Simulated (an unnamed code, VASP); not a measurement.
# Sn3GeO4 in VASP and in the unnamed code

```xyz
8
Lattice="-2.6912 2.6912 4.9795 2.6912 -2.6912 4.9795 2.6912 2.6912 -4.9795" Properties=species:S:1:pos:R:3 pbc="T T T"
Sn    0.0000    0.0000    6.2596
Sn    2.6912    0.0000    3.6472
Sn    0.0000    2.6912    3.6472
Ge    0.0000    0.0000    1.4903
O     1.3713    1.3713   -2.5162
O     1.3199    1.3199    2.4632
O     1.3199   -1.3199    2.4632
O    -1.3199    1.3199    2.4632
```

Alike in both runs: functional PBE; k mesh 8 × 8 × 8; occupations gaussian, width 0.02 eV; no spin polarisation.

The unnamed code relaxed the structure, and its values are those at the end. VASP's run is a single point on that final structure, the one shown.

|  | VASP | unnamed code |
| --- | --- | --- |
| version | VASP 6.6.1 | unnamed code |
| potentials or method | VASP PAW PBE potentials, release 64 (Sn_d, Ge_d, O), cutoff 520 eV | scalar-relativistic, plane waves, PAW |
| valence electrons in the cell | 80 | 80 |

```tsv
	VASP	unnamed code	unnamed code less VASP
gap on the k mesh at the Fermi level (eV)	0.74	0.74	-0.006
least direct gap on the mesh (eV)	2.08	2.07	-0.004
pressure (GPa)	0.2	0.0	-0.20
rms of the force components (eV/Å)	0.031	0.001	-0.0297
```

Run times:

- unnamed code: 6.4 min of wall time on 1 thread of an Intel Xeon at 2.5 GHz (Skylake/Cascade Lake), started by `dft run input.yaml --threads 1 --pin off --max-ram 2560MiB --backend cpu --events-out ev --progress --plain --runs-dir out`.

Each run was timed once on a host shared with other jobs, which can slow it. The unnamed code's time covers its whole relaxation, of 4 steps. The unnamed code was a development build. These times show the scale of the cost.
